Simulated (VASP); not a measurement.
A run of VASP 6.6.1 is set up as follows.

The input INCAR:

```
SYSTEM = BN
ALGO = Normal
EDIFF = 1E-6
ENCUT = 600
GGA = PE
GGA_COMPAT = .FALSE.
ISIF = 2
ISMEAR = 0
IVDW = 13
LASPH = .TRUE.
LCHARG = .FALSE.
LREAL = .FALSE.
LWAVE = .FALSE.
NBANDS = 16
NELM = 120
PREC = Accurate
SIGMA = 0.02
```

KPOINTS

```
k-points
0
G
  18 18 6
  0 0 0
```

The input POSCAR:

```
BN
1.0
    2.5005747775      0.0000000000      0.0000000000
   -1.2502873888      2.1655612814      0.0000000000
    0.0000000000      0.0000000000      6.1474451497
B N
2 2
Direct
    0.3333333333      0.6666666667      0.2500000000
    0.6666666667      0.3333333333      0.7500000000
    0.3333333333      0.6666666667      0.7500000000
    0.6666666667      0.3333333333      0.2500000000
```

Potentials or basis: VASP PAW PBE potentials, release 64 (B, N).

Launch:

```console
$ cat potpaw_PBE.64/B/POTCAR potpaw_PBE.64/N/POTCAR > POTCAR
$ mpirun -np 1 vasp_std > vasp.out
```

(1) What does it give for the band gap on the k mesh?

(2) What does it give for the dispersion energy per atom?

(3) What does it give for the pressure?

Results:

(1) 4.13 eV (least direct gap 4.44 eV).

(2) -0.176 eV.

(3) 2.9 GPa.

Time and hardware: the PBE+D4 single point behind this (4 atoms in its input) took 80 s of wall time on one MPI rank of Intel Xeon Platinum 8375C (Ice Lake). The host was shared, so the time is rough.
